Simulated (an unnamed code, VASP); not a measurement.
# Ag in VASP and in the unnamed code

INCAR

```
SYSTEM = Ag
ALGO = Fast ; EDIFF = 1E-6
ENCUT = 520 ; GGA = PS
ISIF = 2 ; ISMEAR = 0
LASPH = .True. ; LCHARG = .False.
LREAL = .False. ; LWAVE = .False.
NBANDS = 12 ; NELM = 60
PREC = Accurate ; SIGMA = 0.15
```

File KPOINTS:

```
k-points
0
Gamma
  20 20 20
  0 0 0
```

File POSCAR:

```
Ag
1.0
   -1.6556540000      1.6556540000      1.5728713000
    1.6556540000     -1.6556540000      1.5728713000
    1.6556540000      1.6556540000     -1.5728713000
Ag
1
Direct
    0.0000000000      0.0000000000      0.0000000000
```

Input for the unnamed code:

```yaml
crystal:
  lattice:
    - [-1.655654, 1.655654, 1.5728713]
    - [1.655654, -1.655654, 1.5728713]
    - [1.655654, 1.655654, -1.5728713]
  atoms:
    - { symbol: Ag, position: [0.0, 0.0, 0.0] }
basis:
  ecutwfc: 420
kpoints:
  mp_grid: { grid: [20, 20, 20] }
hamiltonian:
  xc: pbesol
scf:
  occupations: { method: gaussian, width: 0.15 }
output:
  forces: true
  stress: true
  eigenvalues: true
```

Change from the starting cell: strain +0.000 along x and y, -0.050 along z, atoms carried along.

Alike in both runs: task single point; functional PBEsol; k mesh 20 × 20 × 20; occupations gaussian, width 0.15 eV; no spin polarisation.

```csv
,VASP,unnamed code
version,VASP 6.6.1,unnamed code
potentials or method,"VASP PAW PBE potentials, release 64 (Ag)","scalar-relativistic, plane waves, PAW"
plane-wave cutoff (eV),520,420
valence electrons in the cell,11,19
```

The unnamed code gave:

* gap on the k mesh at the Fermi level (eV): none
* pressure (GPa): -2.9
* traceless stress, the component that is largest in VASP (GPa): -0.54

Problem. What did VASP give for the same quantities?

Solution. gap on the k mesh at the Fermi level (eV): none; pressure (GPa): -3.0; traceless stress, the component that is largest in VASP (GPa): -0.54.

VASP's potentials were made for PBE, not for PBEsol. A gap of «none» marks a metal or a gap that the smearing closes. With one functional, cell and mesh, what is left measures potentials, basis and numerics. VASP's potentials hold 11 valence electrons a cell and the unnamed code's 19, so a difference there can come from the potentials and not from the codes.

Cost of the runs:

- unnamed code: 21 s of wall time on 1 thread of an Intel Xeon at 2.5 GHz (Skylake/Cascade Lake), started by `dft run input.yaml --threads 1 --pin off --max-ram 2560MiB --backend cpu --events-out ev --progress --plain --runs-dir out`.

Each run was timed once on a shared host, so it is rough. A time includes anything else that the run computed. The unnamed code was a development build.
